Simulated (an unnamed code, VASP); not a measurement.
Two plane-wave programs on InSb

File POSCAR:

```
InSb
1.0
    0.1031525913      3.2842802184      3.2842802184
    3.2842802184      0.1031525913      3.2842802184
    3.2842802184      3.2842802184      0.1031525913
In Sb
1 1
Direct
    0.0026055616      0.0026055616      0.0026055616
    0.2473944384      0.2473944384      0.2473944384
```

File INCAR.step1:

```
PREC = Accurate
ENCUT = 550
ISMEAR = -1
SIGMA = 0.02
LREAL = F
LASPH = T
NELM = 120
NBANDS = 21
GGA = PE
ALGO = Normal
EDIFF = 1E-5
LWAVE = T
LCHARG = F
GGA_COMPAT = F
```

File INCAR.step2:

```
PREC = Accurate
ENCUT = 550
EDIFF = 1E-6
ISMEAR = -1
SIGMA = 0.02
LREAL = F
LASPH = T
NELM = 120
ALGO = Normal
ISIF = 2
LWAVE = F
LCHARG = T
METAGGA = R2SCAN
LMIXTAU = T
LELF = T
LVHAR = T
NBANDS = 21
ISTART = 1
GGA_COMPAT = F
```

File KPOINTS:

```
Automatic mesh
0
Gamma
  6 6 6
```

Input for the unnamed code:

```yaml
crystal:
  lattice:
    - [0.1031525913, 3.2842802184, 3.2842802184]
    - [3.2842802184, 0.1031525913, 3.2842802184]
    - [3.2842802184, 3.2842802184, 0.1031525913]
  atoms:
    - { symbol: In, position: [0.0026055616, 0.0026055616, 0.0026055616] }
    - { symbol: Sb, position: [0.2473944384, 0.2473944384, 0.2473944384] }
kpoints:
  mp_grid: { grid: [6, 6, 6] }
  band_path:
    path:
      - [0.0, 0.0, 0.0]
      - [-0.5, -0.5, 0.0]
      - [-0.375, -0.375, 0.25]
      - [-0.375, 0.0, 0.375]
      - [0.0, 0.0, 0.5]
      - [-0.5, -0.25, 0.25]
      - [-0.023763, -0.023763, -0.023763]
    npoints: 1
hamiltonian:
  xc: r2scan
scf:
  occupations: { method: fermi_dirac, width: 0.02 }
  n_extra_bands: 4
output:
  forces: true
  stress: true
  eigenvalues: true
```

Change from the starting cell: epitaxial_111 strain -3.0%.

Alike in both runs: task single point; functional r2SCAN; k mesh 6 × 6 × 6; occupations fermi-dirac, width 0.02 eV; no spin polarisation.

|  | VASP | unnamed code |
| --- | --- | --- |
| version | VASP 6.6.1 | unnamed code |
| potentials or method | VASP PAW PBE potentials, release 64 (In_d, Sb_d_GW) | plane waves, PAW |
| plane-wave cutoff (eV) | 550 | 500 |
| valence electrons in the cell | 28 | 28 |

The unnamed code gave:

```
pressure (GPa)                                                : 2.0
traceless stress, the component that is largest in VASP (GPa) : -1.01
```

Question: Which values does VASP return?

Answer: Pressure (GPa): 2.0; traceless stress, the component that is largest in VASP (GPa): -1.02.

VASP's potentials were made for PBE, not for r2SCAN.

Spin-orbit coupling is off throughout.

How long it took:

|  | unnamed code | VASP |
| --- | --- | --- |
| wall time | 4.3 s | not given |
| run on | 2 threads | 1 core |
| processor | AMD EPYC 7R13 (Zen 3) | Intel Xeon 6975P-C (Granite Rapids) |
| launch command | `dft run input.yaml --threads 2 --pin off --max-ram 29491MiB --backend cpu --events-out ev --progress --plain --runs-dir out` | `mpirun -np 1 vasp_std > vasp.out` |

Each run was timed once on a shared host, so it is rough. A time includes anything else that the run computed. The unnamed code was a development build. These times show the scale of the cost.
